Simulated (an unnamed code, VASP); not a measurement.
One calculation of Cr3SbMo, two programs

INCAR

```
SYSTEM = Cr3SbMo
PREC = Accurate ; ENCUT = 600
EDIFF = 1E-6 ; ISMEAR = 0
SIGMA = 0.1 ; LREAL = .False.
LASPH = .True. ; NELM = 150
ALGO = Normal ; ISIF = 3
LWAVE = .False. ; LCHARG = .False.
ISPIN = 2 ; MAGMOM = 1.37 1.37 1.37 0 -0.22
LORBIT = 11 ; LMAXMIX = 4
GGA = PE ; IBRION = 2
NSW = 90 ; EDIFFG = -0.04
```

Contents of KPOINTS:

```
regular mesh
0
Gamma
  4 4 4
  0 0 0
```

POSCAR

```
Cr3SbMo
1.0
    4.1928928690      0.0000000000      0.0000000000
    0.0000000000      4.1928928690      0.0000000000
    0.0000000000      0.0000000000      4.1928928690
Cr Sb Mo
3 1 1
Direct
    0.0000000000      0.5000000000      0.5000000000
    0.5000000000      0.0000000000      0.5000000000
    0.5000000000      0.5000000000      0.0000000000
    0.0000000000      0.0000000000      0.0000000000
    0.5000000000      0.5000000000      0.5000000000
```

Input for the unnamed code:

```yaml
crystal:
  lattice:
    - [4.192892869, 0.0, 0.0]
    - [0.0, 4.192892869, 0.0]
    - [0.0, 0.0, 4.192892869]
  atoms:
    - { symbol: Cr, position: [0.0, 0.5, 0.5], spin: 1.37 }
    - { symbol: Cr, position: [0.5, 0.0, 0.5], spin: 1.37 }
    - { symbol: Cr, position: [0.5, 0.5, 0.0], spin: 1.37 }
    - { symbol: Sb, position: [0.0, 0.0, 0.0] }
    - { symbol: Mo, position: [0.5, 0.5, 0.5], spin: -0.22 }
basis:
  ecutwfc: 420
kpoints:
  mp_grid: { grid: [4, 4, 4] }
hamiltonian:
  xc: pbe
scf:
  occupations: { method: gaussian, width: 0.1 }
  lower_state_search: "off"
output:
  forces: true
  stress: true
  eigenvalues: true
  populations: true
magnetization:
  spin_polarized: true
relax:
  adjacent_minimum: "off"
  f_tol: 0.04
  max_steps: 70
  cell: { stress_tol: 0.4 }
```

Alike in both runs: task relaxation of cell and atoms; functional PBE; k mesh 4 × 4 × 4; occupations gaussian, width 0.1 eV; collinear spin.

|  | VASP | unnamed code |
| --- | --- | --- |
| version | VASP 6.6.1 | unnamed code |
| potentials or method | VASP PAW PBE potentials, release 64 (Cr_pv, Sb, Mo_sv), cutoff 600 eV | scalar-relativistic, plane waves, PAW |
| valence electrons in the cell | 55 | 71 |

The unnamed code gave:

- gap on the k mesh at the Fermi level, each at its own relaxed structure (eV): none
- net moment per atom (μB): 1.67
- size of the moment on the site where the two differ most (μB): 0.92
- relaxed volume (Å³/atom): 20.76
- relaxed length of the cell vector where the two differ most in proportion (Å): 4.700

Question: Which values does VASP return?

Answer: gap on the k mesh at the Fermi level, each at its own relaxed structure (eV): none; net moment per atom (μB): 1.67; size of the moment on the site where the two differ most (μB): 1.30; relaxed volume (Å³/atom): 20.84; relaxed length of the cell vector where the two differ most in proportion (Å): 4.705.

Site moments also hang on the region over which each program counts them. A gap of «none» marks a metal or a gap that the smearing closes. VASP's potentials hold 55 valence electrons a cell and the unnamed code's 71, so a difference there can come from the potentials and not from the codes.

The k mesh is coarse, so the values compare programs but aren't converged. Neither program's run includes spin-orbit coupling. Noted on VASP's run: the volume moved by over 15 %.

Run times:

- unnamed code: 51 s of wall time on 1 thread of an Arm Neoverse V2, started by `dft run input.yaml --threads 1 --pin off --max-ram 2560MiB --backend cpu --events-out ev --progress --plain --runs-dir out`.

Each time is that of a single run on a host shared with other jobs, which can slow it. The unnamed code's time covers its whole relaxation, of 9 steps. The unnamed code was a development build.
